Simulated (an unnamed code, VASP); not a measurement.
# Two plane-wave programs on Ti

The input INCAR:

```
SYSTEM = Ti
  PREC = Accurate
  ENCUT = 520
  EDIFF = 1E-7
  ISMEAR = -1
  SIGMA = 0.1
  LREAL = .FALSE.
  LASPH = .TRUE.
  NELM = 80
  ALGO = Normal
  ISIF = 2
  LWAVE = .FALSE.
  LCHARG = .TRUE.
  LELF = .TRUE.
  LVHAR = .TRUE.
  NBANDS = 19
```

KPOINTS

```
Automatic mesh
0
G
  11 11 11
  0 0 0
```

Contents of POSCAR:

```
Ti
1.0
    0.0000000000      2.7157078791      2.7157078791
    2.7157078791      0.0000000000      2.7157078791
    2.7157078791      2.7157078791      0.0000000000
Ti
2
Direct
    0.1250000000      0.1250000000      0.1250000000
    0.8750000000      0.8750000000      0.8750000000
```

Input for the unnamed code:

```yaml
crystal:
  lattice:
    - [0.0, 2.7157078791, 2.7157078791]
    - [2.7157078791, 0.0, 2.7157078791]
    - [2.7157078791, 2.7157078791, 0.0]
  atoms:
    - { symbol: Ti, position: [0.125, 0.125, 0.125] }
    - { symbol: Ti, position: [0.875, 0.875, 0.875] }
hamiltonian:
  xc: lda
  pseudopotentials:
    kind: paw
    paw:
      Ti: "pseudopotentials/Ti.paw"
basis:
  ecutwfc: 420
  fft_grid_basis: typed
kpoints:
  mp_grid: { grid: [11, 11, 11], shift: [0, 0, 0] }
magnetization:
  spin_polarized: false
scf:
  occupations: { method: fermi_dirac, width: 0.1 }
  lower_state_search: "off"
output:
  stress: true
  write_density: true
  write_potential: true
  elf: true
  volumetric_format: npy
```

Alike in both runs: task single point; functional LDA; k mesh 11 × 11 × 11; occupations fermi-dirac, width 0.1 eV; no spin polarisation.

```csv
,VASP,unnamed code
version,VASP 6.6.1,unnamed code
potentials or method,"VASP PAW LDA potentials, release 64 (Ti_sv), cutoff 520 eV","plane waves (420 eV) with PAW, scalar-relativistic"
valence electrons in the cell,24,24
```

|  | VASP | unnamed code | unnamed code less VASP |
| --- | --- | --- | --- |
| pressure (GPa) | -1.0 | -1.3 | -0.37 |

LDA's correlation is that of Perdew and Zunger in VASP and of Perdew and Wang (1992) in the unnamed code.

Cost of the runs:

|  | unnamed code | VASP |
| --- | --- | --- |
| wall time | 1.5 s | not given |
| run on | 2 threads | 1 core |
| processor | Arm Neoverse V1 | Intel Xeon 6975P-C (Granite Rapids) |
| launch command | not recorded | `mpirun -np 1 vasp_std > vasp.out` |

Each run was timed once on a host shared with other jobs, which can slow it. A run may also have computed things that aren't shown. The unnamed code was a development build.
